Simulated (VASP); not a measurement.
# ZnSe (F-43m) in VASP: single point with PBE

Aim: the single point of ZnSe with PBE.

Program: VASP 6.6.1. These are calculated values, not measurements. Logs are shortened: lines on timing, memory, paths and dates and some standing lists are left out, and cuts for length are marked.

## Step 1: The cell of the first run

It takes space group F-43m (No. 216, cubic). Conventional cell: a = 5.641 Å, b = 5.641 Å, c = 5.641 Å, α = 90.00°, β = 90.00°, γ = 90.00°. Within 3.2 Å of Zn (site symmetry -43m) lie 4 Se at 2.44 Å. Within 3.2 Å of Se (site symmetry -43m) lie 4 Zn at 2.44 Å.

## Step 2: Single point, PBE, non-collinear spin, zero start, spin-orbit coupling

File INCAR:

```
SYSTEM = ZnSe
PREC = Accurate ; ENCUT = 500
EDIFF = 1E-6 ; ISMEAR = 0
SIGMA = 0.02 ; LREAL = .False.
LASPH = .True. ; NELM = 200
ALGO = Normal ; ISIF = 2
LWAVE = .False. ; LCHARG = .False.
MAGMOM = 0 0 0 0 0 0 ; LORBIT = 11
LSORBIT = .True. ; GGA_COMPAT = .False.
LORBMOM = .True. ; GGA = PE
NBANDS = 30
```

File KPOINTS:

```
Automatic mesh
0
Gamma
  8 8 8
  0 0 0
```

File POSCAR:

```
ZnSe
1.0
    0.0000000000      2.8203467535      2.8203467535
    2.8203467535      0.0000000000      2.8203467535
    2.8203467535      2.8203467535      0.0000000000
Zn Se
1 1
Direct
    0.0000000000      0.0000000000      0.0000000000
    0.2500000000      0.2500000000      0.2500000000
```

Potentials or basis: VASP PAW PBE potentials, release 64 (Zn, Se).

Run with:

```bash
> cat potpaw_PBE.64/Zn/POTCAR potpaw_PBE.64/Se/POTCAR > POTCAR
> mpirun -np 1 vasp_ncl > vasp.out
```

OUTCAR:

```text
SYSTEM = ZnSe
   PREC = Accurate
   ENCUT = 500
   EDIFF = 1E-6
   ISMEAR = 0
   LREAL = .False.
   LASPH = .True.
   NELM = 200
   ISIF = 2
   LORBIT = 11
   LSORBIT = .True.
   GGA = PE

 ion  position               nearest neighbor table
   1  0.000  0.000  0.000-   2 2.44   2 2.44   2 2.44   2 2.44
   2  0.250  0.250  0.250-   1 2.44   1 2.44   1 2.44   1 2.44

  LATTYP: Found a face centered cubic cell.
 ALAT       =     5.6406935070

  Lattice vectors:

 A1 = (   0.0000000000,   2.8203467535,   2.8203467535)
 A2 = (   2.8203467535,   0.0000000000,   2.8203467535)
 A3 = (   2.8203467535,   2.8203467535,   0.0000000000)

Analysis of symmetry for initial positions (statically):
=====================================================================
 Subroutine PRICEL returns:
 Original cell was already a primitive cell.

 Routine SETGRP: Setting up the symmetry group for a
 face centered cubic supercell.

 Subroutine GETGRP returns: Found 24 space group operations
 (whereof 24 operations were pure point group operations)
 out of a pool of 48 trial point group operations.

The static configuration has the point symmetry T_d .

Analysis of symmetry for dynamics (positions and initial velocities):
=====================================================================
 Subroutine PRICEL returns:
 Original cell was already a primitive cell.

 Routine SETGRP: Setting up the symmetry group for a
 face centered cubic supercell.

 Subroutine GETGRP returns: Found 24 space group operations
 (whereof 24 operations were pure point group operations)
 out of a pool of 48 trial point group operations.

The dynamic configuration has the point symmetry T_d .

Analysis of structural, dynamic, and magnetic symmetry:
=====================================================================
 Subroutine PRICEL returns:
 Original cell was already a primitive cell.

 Routine SETGRP: Setting up the symmetry group for a
 face centered cubic supercell.

 Subroutine GETGRP returns: Found 24 space group operations
 (whereof 24 operations were pure point group operations)
 out of a pool of 48 trial point group operations.

The overall configuration has the point symmetry T_d .

 Subroutine INISYM returns: Found 24 space group operations
 (whereof 24 operations are pure point group operations),
 and found     1 'primitive' translations

----------------------------------------------------------------------------------------

                                     Primitive cell

  volume of cell :      44.8681

  direct lattice vectors                    reciprocal lattice vectors
     0.000000000  2.820346753  2.820346753    -0.177283165  0.177283165  0.177283165
     2.820346753  0.000000000  2.820346753     0.177283165 -0.177283165  0.177283165
     2.820346753  2.820346753  0.000000000     0.177283165  0.177283165 -0.177283165

  length of vectors
     3.988572629  3.988572629  3.988572629     0.307063450  0.307063450  0.307063450

  position of ions in fractional coordinates (direct lattice)
     0.000000000  0.000000000  0.000000000
     0.250000000  0.250000000  0.250000000

  ion indices of the primitive-cell ions
   primitive index   ion index
                 1           1
                 2           2

----------------------------------------------------------------------------------------

 KPOINTS: Automatic mesh

Automatic generation of k-mesh.
 Grid dimensions read from file:
 generate k-points for:    8    8    8

 Generating k-lattice:

  Cartesian coordinates                     Fractional coordinates (reciprocal lattice)
    -0.022160396  0.022160396  0.022160396     0.125000000  0.000000000  0.000000000
     0.022160396 -0.022160396  0.022160396     0.000000000  0.125000000  0.000000000
[... 101 lines left out ...]

 number of electron      18.0000001 magnetization       0.0000000     -0.0000000     -0.0000000

 Free energy of the ion-electron system (eV)
  ---------------------------------------------------
  ext. energy  EPLUGINS =         0.00000000
  ---------------------------------------------------
  free energy    TOTEN  =        -6.03118979 eV

  energy without entropy =       -6.03118979  energy(sigma->0) =       -6.03118979

 E-fermi :   1.9547     XC(G=0):  -9.3871

 val. band max:        1.8626211786   @ k =   0.0000   0.0000   0.0000
 cond. band min:       3.0854350813   @ k =   0.0000   0.0000   0.0000
 fundamental gap:      1.2228139027
 Fermi energy:         1.9547460130

 k-point     1 :       0.0000    0.0000    0.0000
  band No.  band energies     occupation
      1     -11.6138      1.00000
      2     -11.6138      1.00000
      3      -4.9739      1.00000
      4      -4.9739      1.00000
      5      -4.9739      1.00000
      6      -4.9739      1.00000
[... 781 lines left out ...]
     29      15.0671      0.00000
     30      15.0693      0.00000

 [... further k-points ...]

------------------------ aborting loop because EDIFF is reached ----------------------------------------

  FORCE on cell =-STRESS in cart. coord.  units (eV):
  Direction    XX          YY          ZZ          XY          YZ          ZX
  --------------------------------------------------------------------------------------
  -------------------------------------------------------------------------------------
  Total        0.9334531      0.9334531      0.9334531      0.0000000      0.0000000      0.0000000
  in kB       33.3323206     33.3323206     33.3323206      0.0000000      0.0000000      0.0000000
  external PRESSURE =      33.3323206 kB  Pullay stress =       0.0000000 kB

 VOLUME and BASIS-vectors are now :
 -----------------------------------------------------------------------------
  energy-cutoff  :      500.00
  volume of cell :       44.87
      direct lattice vectors                 reciprocal lattice vectors
     0.000000000  2.820346753  2.820346753    -0.177283165  0.177283165  0.177283165
     2.820346753  0.000000000  2.820346753     0.177283165 -0.177283165  0.177283165
     2.820346753  2.820346753  0.000000000     0.177283165  0.177283165 -0.177283165

 POSITION                                       TOTAL-FORCE (eV/Angst)
 -----------------------------------------------------------------------------------
      0.00000      0.00000      0.00000         0.000000      0.000000      0.000000
      1.41017      1.41017      1.41017        -0.000000     -0.000000     -0.000000
 -----------------------------------------------------------------------------------
    total drift:                               -0.000000     -0.000000     -0.000000

  FREE ENERGIE OF THE ION-ELECTRON SYSTEM (eV)
  ---------------------------------------------------
  free  energy   TOTEN  =        -6.0311897942 eV

  energy  without entropy=       -6.0311897942  energy(sigma->0) =       -6.03118979

 orbital moment (x)

 # of ion     p       d       tot
 ----------------------------------------
  1        -0.000  -0.000  -0.000
  2         0.000  -0.000   0.000
 ----------------------------------------
            0.000  -0.000   0.000

 orbital moment (y)

 # of ion     p       d       tot
 ----------------------------------------
  1         0.000  -0.000  -0.000
  2         0.000  -0.000  -0.000
 ----------------------------------------
            0.000  -0.000  -0.000

 orbital moment (z)

 # of ion     p       d       tot
 ----------------------------------------
  1        -0.000  -0.000  -0.000
  2         0.000  -0.000  -0.000
 ----------------------------------------
           -0.000  -0.000  -0.000

 Spin-Orbit-Coupling matrix elements

 Ion:    1  E_soc:     -0.0087231
 l=   1
     0.0000000    -0.0004907    -0.0004907
    -0.0004907     0.0000000    -0.0004907
    -0.0004907    -0.0004907     0.0000000
 l=   2
     0.0000000    -0.0001945     0.0000000    -0.0001945    -0.0007687
    -0.0001945     0.0000000    -0.0005765    -0.0001945    -0.0001922
     0.0000000    -0.0005765     0.0000000    -0.0005765     0.0000000
    -0.0001945    -0.0001945    -0.0005765     0.0000000    -0.0001922
    -0.0007687    -0.0001922     0.0000000    -0.0001922     0.0000000
 l=   3
     0.0000000     0.0000000     0.0000000     0.0000000     0.0000000     0.0000000     0.0000000
     0.0000000     0.0000000     0.0000000     0.0000000     0.0000000     0.0000000     0.0000000
     0.0000000     0.0000000     0.0000000     0.0000000     0.0000000     0.0000000     0.0000000
     0.0000000     0.0000000     0.0000000     0.0000000     0.0000000     0.0000000     0.0000000
     0.0000000     0.0000000     0.0000000     0.0000000     0.0000000     0.0000000     0.0000000
     0.0000000     0.0000000     0.0000000     0.0000000     0.0000000     0.0000000     0.0000000
     0.0000000     0.0000000     0.0000000     0.0000000     0.0000000     0.0000000     0.0000000

 Ion:    2  E_soc:     -0.0366691
 l=   1
     0.0000000    -0.0061032    -0.0061032
    -0.0061032     0.0000000    -0.0061032
    -0.0061032    -0.0061032     0.0000000
 l=   2
     0.0000000    -0.0000040     0.0000000    -0.0000040    -0.0000043
    -0.0000040     0.0000000    -0.0000032    -0.0000040    -0.0000011
     0.0000000    -0.0000032     0.0000000    -0.0000032     0.0000000
    -0.0000040    -0.0000040    -0.0000032     0.0000000    -0.0000011
    -0.0000043    -0.0000011     0.0000000    -0.0000011     0.0000000
 l=   3
     0.0000000     0.0000000     0.0000000     0.0000000     0.0000000     0.0000000     0.0000000
     0.0000000     0.0000000     0.0000000     0.0000000     0.0000000     0.0000000     0.0000000
     0.0000000     0.0000000     0.0000000     0.0000000     0.0000000     0.0000000     0.0000000
     0.0000000     0.0000000     0.0000000     0.0000000     0.0000000     0.0000000     0.0000000
     0.0000000     0.0000000     0.0000000     0.0000000     0.0000000     0.0000000     0.0000000
     0.0000000     0.0000000     0.0000000     0.0000000     0.0000000     0.0000000     0.0000000
     0.0000000     0.0000000     0.0000000     0.0000000     0.0000000     0.0000000     0.0000000

 total charge

# of ion       s       p       d       tot
------------------------------------------
    1        0.537   0.458   9.787  10.783
    2        1.436   2.437   0.032   3.905
--------------------------------------------------
tot          1.973   2.896   9.818  14.687

 magnetization (x)

# of ion       s       p       d       tot
------------------------------------------
    1       -0.000   0.000   0.000   0.000
    2        0.000   0.000  -0.000   0.000
--------------------------------------------------
tot         -0.000   0.000   0.000   0.000

 magnetization (y)

# of ion       s       p       d       tot
------------------------------------------
    1        0.000   0.000   0.000   0.000
    2        0.000  -0.000  -0.000  -0.000
--------------------------------------------------
tot          0.000  -0.000  -0.000  -0.000

 magnetization (z)

# of ion       s       p       d       tot
------------------------------------------
    1       -0.000  -0.000  -0.000  -0.000
    2        0.000  -0.000   0.000  -0.000
--------------------------------------------------
tot         -0.000  -0.000  -0.000  -0.000
```

It took 3.2 min on 1 thread of Intel Xeon 8481C, shared host; peak memory 0.31 GiB.

What came out:

```
Free energy                                           : -6.0312 eV
Pressure                                              : 3.3 GPa
Net moment                                            : 0.00 μB per cell
Valence electrons inside the program's atomic spheres : Zn 10.78; Se 3.90
```

Moments on the atoms (μB; x, y, z):
```
Zn  0.00 0.00 0.00
Se  0.00 0.00 0.00
```

Caveat: the cell stands under pressure.
